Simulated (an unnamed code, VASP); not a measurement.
**AgI: VASP beside the unnamed code**

```
Ag I
1.0
    -2.34244    2.34244    3.31693
     2.34244   -2.34244    3.31693
     2.34244    2.34244   -3.31693
Ag I
1 1
Cartesian
  2.3424 0.0000 1.6585
  0.0000 0.0000 0.0000
```

Alike in both runs: functional PBE; k mesh 8 × 8 × 8; no spin polarisation.

The unnamed code relaxed the structure, and its values are those at the end. VASP's run is a single point on that final structure, the one shown.

|  | VASP | unnamed code |
| --- | --- | --- |
| version | VASP 6.6.1 | unnamed code |
| potentials or method | VASP PAW PBE potentials, release 64 (Ag, I), cutoff 500 eV | scalar-relativistic, plane waves, PAW |
| occupations | gaussian, width 0.01 eV | fixed |
| valence electrons in the cell | 18 | 36 |

```csv
,VASP,unnamed code,unnamed code less VASP
gap on the k mesh at the Fermi level (eV),1.34,1.34,-0.002
least direct gap on the mesh (eV),1.34,1.34,-0.002
pressure (GPa),0.0,0.0,+0.04
```

VASP's potentials hold 18 valence electrons a cell and the unnamed code's 36, so a difference there can come from the potentials and not from the codes.

Neither program's run includes spin-orbit coupling.
